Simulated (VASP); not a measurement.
Crystal: BN.

```
B N
1.0
     0.00000    1.80750    1.80750
     1.80750    0.00000    1.80750
     1.80750    1.80750    0.00000
B N
1 1
Direct
  0.00000 0.00000 0.00000
  0.75000 0.75000 0.75000
```

Base run:

```yaml
Program: VASP 6.6.1
Functional: PBEsol
Potentials_or_basis: VASP PAW PBE potentials, release 64 (B, N)
Cutoff: 600 eV
k_mesh: 11 × 11 × 11
Occupations: fermi-dirac, width 0.02 eV
Spin: no spin polarisation
```

Its results: band gap on the k mesh 4.38 eV (least direct gap 8.76 eV); pressure -2.6 GPa.

Q: The run is repeated on the same cell with these changes: functional from PBEsol to r2SCAN; cutoff from 600 eV to 660 eV. What comes out?

A: Band gap on the k mesh 5.08 eV (least direct gap 9.53 eV); pressure -0.5 GPa.

Caveats: the PAW data sets were made with another functional, which shifts forces and pressure a little; an odd mesh through Γ misses points on the zone boundary, where band edges can lie.

Wall-clock times with 2 atoms in the input: PBEsol single point, 12 s; r2SCAN single point, 48 s. They ran on one MPI rank of Intel Xeon 8259CL. Launch command: `mpirun -np 1 vasp_std > vasp.out`. The times give a sense of scale, and aren't a controlled comparison. The hosts were shared with other jobs.
